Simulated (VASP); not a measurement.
# CuCl (F-43m) in VASP: further runs, part 2 of 2

VASP 6.6.1.

## 4. Single point, PBE

This run uses another cell than the first one, of 19.25 Å³/atom, 0.943 times its volume.

Input file INCAR:

```
ALGO = Normal ; EDIFF = 1E-6
ENCUT = 600 ; GGA = PE
GGA_COMPAT = F ; ISIF = 2
ISMEAR = 0 ; LASPH = T
LCHARG = F ; LREAL = F
LWAVE = F ; NBANDS = 16
NELM = 120 ; PREC = Accurate
SIGMA = 0.01
```

Input file KPOINTS:

```
k-points
0
Gamma
  4 4 4
```

Input file POSCAR:

```
CuCl
1.0
    0.0000000000      2.6800000000      2.6800000000
    2.6800000000      0.0000000000      2.6800000000
    2.6800000000      2.6800000000      0.0000000000
Cu Cl
1 1
Direct
    0.0000000000      0.0000000000      0.0000000000
    0.2500000000      0.2500000000      0.2500000000
```

Started as:

```
cat potpaw_PBE.64/Cu/POTCAR potpaw_PBE.64/Cl/POTCAR > POTCAR
mpirun -np 1 vasp_std > vasp.out
```

It took 7.4 s on 1 thread of Intel Xeon 6975P-C, shared host; peak memory 0.16 GiB.

Results (log left out):

```yaml
Free_energy: -6.3191 eV
Pressure: 2.2 GPa
Band_gap_on_the_k_mesh: 0.59 eV, direct
```

Levels at points of the mesh, in eV from the valence-band top:
```
           k point  band 7  band 8  band 9  band 10  band 11  band 12
(0.00, 0.00, 0.00)    0.00    0.00    0.00     0.59     6.74     6.74
(0.50, 0.00, 0.00)   -1.44   -0.60   -0.60     2.95     6.92     7.18
(0.50, 0.50, 0.00)   -1.38   -1.17   -1.17     3.42     4.53     8.92
```

Caveat: the k points lie up to 0.51 Å⁻¹ apart.

## 5. Single point, PBE

This run uses another cell than the first one, of 19.25 Å³/atom, 0.943 times its volume.

Input file INCAR:

```
SYSTEM = CuCl
  PREC = Accurate
  ENCUT = 600
  EDIFF = 1E-6
  ISMEAR = 0
  SIGMA = 0.01
  LREAL = .FALSE.
  LASPH = .TRUE.
  NELM = 120
  ALGO = Normal
  ISIF = 2
  LWAVE = .FALSE.
  LCHARG = .FALSE.
  GGA = PE
  NBANDS = 16
  GGA_COMPAT = .FALSE.
```

Input file KPOINTS:

```
Automatic mesh
0
G
  4 4 4
  0 0 0
```

POSCAR is that of step 4.

Potentials or basis: VASP PAW PBE potentials, release 64 (Cu, Cl).

Started as:

```
cat potpaw_PBE.64/Cu/POTCAR potpaw_PBE.64/Cl/POTCAR > POTCAR
mpirun -np 1 vasp_std > vasp.out
```

OUTCAR:

```text
SYSTEM = CuCl
   PREC = Accurate
   ENCUT = 600
   EDIFF = 1E-6
   ISMEAR = 0
   LREAL = .FALSE.
   LASPH = .TRUE.
   NELM = 120
   ISIF = 2
   GGA = PE

 ion  position               nearest neighbor table
   1  0.000  0.000  0.000-   2 2.32   2 2.32   2 2.32   2 2.32
   2  0.250  0.250  0.250-   1 2.32   1 2.32   1 2.32   1 2.32

  LATTYP: Found a face centered cubic cell.
 ALAT       =     5.3600000000

  Lattice vectors:

 A1 = (   0.0000000000,   2.6800000000,   2.6800000000)
[... 318 lines left out ...]

------------------------ aborting loop because EDIFF is reached ----------------------------------------

  FORCE on cell =-STRESS in cart. coord.  units (eV):
  Direction    XX          YY          ZZ          XY          YZ          ZX
  --------------------------------------------------------------------------------------
  -------------------------------------------------------------------------------------
  Total        0.5351738      0.5351738      0.5351738      0.0000000      0.0000000      0.0000000
  in kB       22.2726060     22.2726060     22.2726060      0.0000000      0.0000000      0.0000000
  external PRESSURE =      22.2726060 kB  Pullay stress =       0.0000000 kB

 VOLUME and BASIS-vectors are now :
 -----------------------------------------------------------------------------
  energy-cutoff  :      600.00
  volume of cell :       38.50
      direct lattice vectors                 reciprocal lattice vectors
     0.000000000  2.680000000  2.680000000    -0.186567164  0.186567164  0.186567164
     2.680000000  0.000000000  2.680000000     0.186567164 -0.186567164  0.186567164
     2.680000000  2.680000000  0.000000000     0.186567164  0.186567164 -0.186567164

 POSITION                                       TOTAL-FORCE (eV/Angst)
 -----------------------------------------------------------------------------------
      0.00000      0.00000      0.00000        -0.000000     -0.000000     -0.000000
      1.34000      1.34000      1.34000         0.000000      0.000000      0.000000
 -----------------------------------------------------------------------------------
    total drift:                               -0.000001     -0.000001     -0.000000

  FREE ENERGIE OF THE ION-ELECTRON SYSTEM (eV)
  ---------------------------------------------------
  free  energy   TOTEN  =        -6.3190722285 eV

  energy  without entropy=       -6.3190722285  energy(sigma->0) =       -6.31907223
```

OSZICAR:

```text
N       E                     dE             d eps       ncg     rms          rms(c)
DAV:   1     0.122714030274E+03    0.12271E+03   -0.89989E+03   256   0.146E+03
DAV:   2     0.323274815635E+01   -0.11948E+03   -0.10781E+03   296   0.277E+02
DAV:   3    -0.631285054049E+01   -0.95456E+01   -0.93844E+01   336   0.854E+01
DAV:   4    -0.653331950643E+01   -0.22047E+00   -0.22025E+00   312   0.117E+01
DAV:   5    -0.654094805910E+01   -0.76286E-02   -0.76281E-02   376   0.239E+00    0.585E+00
DAV:   6    -0.642134684224E+01    0.11960E+00   -0.17244E+00   304   0.349E+01    0.312E+00
DAV:   7    -0.632014176269E+01    0.10121E+00   -0.53048E-01   256   0.201E+01    0.173E+00
DAV:   8    -0.631921452430E+01    0.92724E-03   -0.16707E-02   368   0.114E+00    0.765E-01
DAV:   9    -0.631895875374E+01    0.25577E-03   -0.35713E-03   320   0.165E+00    0.574E-02
DAV:  10    -0.631902024089E+01   -0.61487E-04   -0.40524E-04   408   0.364E-01    0.278E-02
DAV:  11    -0.631907395208E+01   -0.53711E-04   -0.92997E-05   328   0.946E-02    0.133E-02
DAV:  12    -0.631907213306E+01    0.18190E-05   -0.67098E-06   400   0.269E-02    0.572E-03
DAV:  13    -0.631907222852E+01   -0.95455E-07   -0.67575E-07   216   0.180E-02
   1 F= -.63190722E+01 E0= -.63190722E+01  d E =-.891834E-15
```

stdout:

```text
POSCAR found type information on POSCAR CuCl
 POSCAR found :  2 types and       2 ions
 scaLAPACK will be used
 LDA part: xc-table for (Slater+PW92), standard interpolation
 POSCAR, INCAR and KPOINTS ok, starting setup
 FFT: planning ... GRIDC
 FFT: planning ... GRID_SOFT
 FFT: planning ... GRID
 WAVECAR not read
 entering main loop
```

It took 8 s on 1 thread of Intel Xeon 6975P-C, shared host; peak memory 0.16 GiB.

Results:

```
Free energy            : -6.3191 eV
Pressure               : 2.2 GPa
Band gap on the k mesh : 0.59 eV, direct
```

Caveat: the k points lie up to 0.51 Å⁻¹ apart. PBE gaps usually lie below the measured ones, often by a third to a half.

## 6. Single point, PBE

This run uses another cell than the first one, of 18.09 Å³/atom, 0.887 times its volume.

Input file INCAR:

```
  PREC = Accurate
  ENCUT = 600
  EDIFF = 1E-6
  ISMEAR = 0
  SIGMA = 0.01
  LREAL = False
  LASPH = True
  NELM = 120
  ALGO = Normal
  ISIF = 2
  LWAVE = False
  LCHARG = True
  GGA = PE
  LELF = True
  LVHAR = True
  NBANDS = 16
  GGA_COMPAT = False
```

Input file KPOINTS:

```
regular mesh
0
Gamma
  4 4 4
```

Input file POSCAR:

```
CuCl
1.0
    0.0000000000      2.6252907700      2.6252907700
    2.6252907700      0.0000000000      2.6252907700
    2.6252907700      2.6252907700      0.0000000000
Cu Cl
1 1
Direct
    0.0000000000      0.0000000000      0.0000000000
    0.2500000000      0.2500000000      0.2500000000
```

Potentials or basis: VASP PAW PBE potentials, release 64 (Cu, Cl).

Started as:

```
cat potpaw_PBE.64/Cu/POTCAR potpaw_PBE.64/Cl/POTCAR > POTCAR
mpirun -np 1 vasp_std > vasp.out
```

Run time: 9.7 s. Hardware: 1 thread of Intel Xeon 6975P-C, shared host; peak memory 0.16 GiB.

Results (log left out):

```yaml
Free_energy: -6.2580 eV
Pressure: 6.5 GPa
Band_gap_on_the_k_mesh: 0.73 eV, direct
```

Levels at points of the mesh, in eV from the valence-band top:
| k point | band 6 | band 7 | band 8 | band 9 | band 10 | band 11 | band 12 | band 13 |
| --- | --- | --- | --- | --- | --- | --- | --- | --- |
| (0.00, 0.00, 0.00) | -1.81 | 0.00 | 0.00 | 0.00 | 0.73 | 6.73 | 6.73 | 6.73 |
| (0.50, 0.00, 0.00) | -1.72 | -1.65 | -0.69 | -0.69 | 3.06 | 7.19 | 7.19 | 7.19 |
| (0.50, 0.50, 0.00) | -1.66 | -1.58 | -1.35 | -1.35 | 3.36 | 4.62 | 9.29 | 11.62 |

Caveat: the k points lie up to 0.52 Å⁻¹ apart. PBE gaps usually lie below the measured ones, often by a third to a half.

## 7. Overview

| cell | k mesh | gap on the mesh (eV) | pressure (GPa) |
| --- | --- | --- | --- |
| a = 3.864 Å, angles 60.0°, 2 atoms | 3 × 3 × 3 | 0.48 | -0.3 |
| a = 3.790 Å, angles 60.0°, 2 atoms | 4 × 4 × 4 | 0.59 | 2.2 |
| a = 3.713 Å, angles 60.0°, 2 atoms | 4 × 4 × 4 | 0.73 | 6.5 |

Alike in all rows: task single point; level PBE; potentials or basis VASP PAW PBE potentials, release 64 (Cu, Cl); no spin polarisation; cutoff (eV) 600; smearing gaussian 0.01 eV.

Caveats: all runs use coarse meshes.

Absolute energies hang on the potentials; compare differences alone.
